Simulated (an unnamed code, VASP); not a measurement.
# Mo: VASP beside the unnamed code

POSCAR

```
Mo
1.0
    2.8244807000     -0.0180516400     -0.0483609000
   -1.4278735300      2.3175461800      0.0145522700
   -0.0451728600     -0.0103847700      2.5373308300
Mo
1
Direct
    0.0000000000      0.0000000000      0.5000000000
```

INCAR.step1

```
ALGO     = Normal         # electronic algorithm
EDIFF    = 1E-5           # SCF threshold, eV
ENCUT    = 520            # plane-wave cutoff, eV
GGA      = PE             # functional
ISIF     = 2              # what is computed and relaxed
ISMEAR   = -1             # smearing method
KPAR     = 4            
LASPH    = T              # aspherical terms in the spheres
LCHARG   = F              # write CHGCAR
LREAL    = F              # projectors in reciprocal space
LWAVE    = T              # write WAVECAR
NBANDS   = 13             # bands
NELM     = 100            # most SCF steps
PREC     = Accurate       # precision mode
SIGMA    = 0.05           # smearing width, eV
```

File INCAR.step2:

```
AEXX     = 0.25           # exact-exchange fraction
ALGO     = Normal         # electronic algorithm
EDIFF    = 1E-6           # SCF threshold, eV
ENCUT    = 520            # plane-wave cutoff, eV
GGA      = PE             # functional
ISIF     = 2              # what is computed and relaxed
ISMEAR   = -1             # smearing method
ISTART   = 1            
KPAR     = 4            
LASPH    = T              # aspherical terms in the spheres
LCHARG   = F              # write CHGCAR
LHFCALC  = T              # exact exchange
LREAL    = F              # projectors in reciprocal space
LWAVE    = F              # write WAVECAR
NBANDS   = 13             # bands
NELM     = 100            # most SCF steps
PREC     = Accurate       # precision mode
PRECFOCK = Normal       
SIGMA    = 0.05           # smearing width, eV
```

KPOINTS

```
k-points
0
Gamma
  6 7 6
```

The input input.yaml:

```yaml
crystal:
  lattice:
    - [2.8244807, -0.01805164, -0.0483609]
    - [-1.42787353, 2.31754618, 0.01455227]
    - [-0.04517286, -0.01038477, 2.53733083]
  atoms:
    - { symbol: Mo, position: [0.0, 0.0, 0.5] }
hamiltonian:
  xc: pbe0
  pseudopotentials: { kind: paw }
kpoints:
  mp_grid: { grid: [6, 7, 6] }
scf:
  occupations: { method: fermi_dirac, width: 0.05 }
  n_extra_bands: 6
output:
  forces: true
  stress: true
  eigenvalues: true
  dos: { projected: true, de: 0.05 }
```

Alike in both runs: functional PBE0; k mesh 6 × 7 × 6; occupations fermi-dirac, width 0.05 eV; no spin polarisation.

|  | VASP | unnamed code |
| --- | --- | --- |
| version | VASP 6.6.1 | unnamed code |
| potentials or method | VASP PAW PBE potentials, release 64 (Mo_sv) | unnamed-code PAW |
| plane-wave cutoff (eV) | 520 | 420 |
| valence electrons in the cell | 14 | 14 |
| task | single point | projected density of states |

The unnamed code gave:

| Property | Result |
| --- | --- |
| gap on the k mesh at the Fermi level (eV) | none |
| pressure (GPa) | -5.3 |
| traceless stress, the component that is largest in VASP (GPa) | 10.09 |

Estimate VASP's values.

gap on the k mesh at the Fermi level (eV): none; pressure (GPa): -4.8; traceless stress, the component that is largest in VASP (GPa): 10.35.

A gap of «none» marks a metal or a gap that the smearing closes.

The k mesh is coarse, so the values compare programs but aren't converged.

Run times:

- unnamed code: 33 s of wall time on 2 threads of an Intel Xeon Platinum 8488C (Sapphire Rapids), started by `dft run input.yaml --threads 2 --pin off --max-ram 5632MiB --backend cpu --events-out ev --progress --plain --runs-dir out`.

Each time is that of a single run on a host shared with other jobs, which can slow it. A time includes anything else that the run computed. The unnamed code was a development build.
